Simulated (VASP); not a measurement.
Input of a VASP 6.6.1 run:

INCAR

```
ALGO = Normal
EDIFF = 1E-6
ENCUT = 500
GGA = CA
GGA_COMPAT = F
ISIF = 2
ISMEAR = -1
LASPH = T
LCHARG = F
LREAL = F
LWAVE = F
NBANDS = 12
NELM = 120
PREC = Accurate
SIGMA = 0.1
```

Contents of KPOINTS:

```
k-points
0
Gamma
  15 15 15
```

POSCAR

```
Cr
1.0
    0.0000000000      1.7726654200      1.7726654200
    1.7726654200      0.0000000000      1.7726654200
    1.7726654200      1.7726654200      0.0000000000
Cr
1
Direct
    0.0000000000      0.0000000000      0.0000000000
```

Potentials or basis: VASP PAW LDA potentials, release 64 (Cr_pv).

Command:

```bash
$ cat potpaw_LDA.64/Cr_pv/POTCAR > POTCAR
$ mpirun -np 1 vasp_std > vasp.out
```

Task: Predict the pressure.

Result: -0.1 GPa.

Task: Predict the band gap on the k mesh.

Result: Zero (band 6 reaches 13.73 eV, above the bottom of band 7 at 10.57 eV).

Caveat: the run has no spin polarisation. Spin polarisation is off, so any magnetic state and its effect on volume and gap are missing.

Time and hardware: the LDA single point behind this took 14 s (wall time) on one MPI rank of Intel Xeon Platinum 8259CL (Skylake/Cascade Lake). The host was shared with other jobs.
